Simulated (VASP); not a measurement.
Here is a VASP 6.6.1 calculation.

Contents of INCAR:

```
ALGO     = Normal         # electronic algorithm
EDIFF    = 1E-6           # SCF threshold, eV
ENCUT    = 500            # plane-wave cutoff, eV
GGA      = PE             # functional
GGA_COMPAT= F            
ISIF     = 2              # what is computed and relaxed
ISMEAR   = 0              # smearing method
LASPH    = T              # aspherical terms in the spheres
LCHARG   = T              # write CHGCAR
LELF     = T              # ELF
LREAL    = F              # projectors in reciprocal space
LVHAR    = T            
LWAVE    = F              # write WAVECAR
NBANDS   = 11             # bands
NELM     = 120            # most SCF steps
PREC     = Accurate       # precision mode
SIGMA    = 0.02           # smearing width, eV
```

KPOINTS

```
k-points
0
Gamma
  10 10 10
```

File POSCAR:

```
Si
1.0
    0.0000000000      2.7348307992      2.7348307992
    2.7348307992      0.0000000000      2.7348307992
    2.7348307992      2.7348307992      0.0000000000
Si
2
Direct
    0.0000000000      0.0000000000      0.0000000000
    0.2500000000      0.2500000000      0.2500000000
```

Potentials or basis: VASP PAW PBE potentials, release 64 (Si).

The run is started by

```console
$ cat potpaw_PBE.64/Si/POTCAR > POTCAR
$ mpirun -np 1 vasp_std > vasp.out
```

Estimate the pressure.

0.0 GPa.

What does it give for the band gap on the k mesh?

0.62 eV (least direct gap 2.56 eV).

A k mesh can miss the band edges.

The PBE single point behind this (2 atoms in its input) needed 17 s on one MPI rank of Intel Xeon 8481C. The host was shared with other jobs.
